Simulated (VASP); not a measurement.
Set up this calculation in VASP 6.6.1, as the native input.

```yaml
Task: single point
Functional: PBEsol
Potentials_or_basis: VASP PAW PBE potentials, release 64 (Rh_pv)
Cutoff: 520 eV
k_mesh: 13 × 13 × 7
Occupations: methfessel-paxton, width 0.15 eV
Spin: no spin polarisation
Dipole_correction: no
Further_INCAR_settings: ALGO = Normal; EDIFF = 1e-06; NBANDS = 22
```

The structure of Rh lies in POSCAR:

```
Rh
1.0
    2.6859021130      0.0000002839      0.0000000000
   -1.3429513024      2.3260593200      0.0000000000
    0.0000000000      0.0000000000      4.3381516645
Rh
2
Direct
    0.6666666667      0.3333333333      0.7500000000
    0.3333333333      0.6666666667      0.2500000000
```

This isn't the form of Rh at room conditions, which is fcc.

These files were run (other wordings do the same):

INCAR

```
PREC = Accurate ; ENCUT = 520
EDIFF = 1E-6 ; ISMEAR = 1
SIGMA = 0.15 ; LREAL = False
LASPH = True ; NELM = 60
ALGO = Normal ; ISIF = 2
LWAVE = False ; LCHARG = False
GGA = PS ; NBANDS = 22
```

KPOINTS

```
regular mesh
0
Gamma
  13 13 7
```

Potentials or basis: VASP PAW PBE potentials, release 64 (Rh_pv).

Run with:

```bash
$ cat potpaw_PBE.64/Rh_pv/POTCAR > POTCAR
$ mpirun -np 1 vasp_std > vasp.out
```

It gave:

```json
{"Pressure": "-0.2 GPa", "Band gap on the k mesh": "zero (bands 15 and 16 overlap by 2.42 eV)"}
```

Caveat: the PAW data sets were made with another functional, which shifts forces and pressure a little.

It took 50 s on 1 thread of Intel(R) Xeon(R) Platinum 8488C (Sapphire Rapids), on a shared host, peak memory 0.16 GiB.
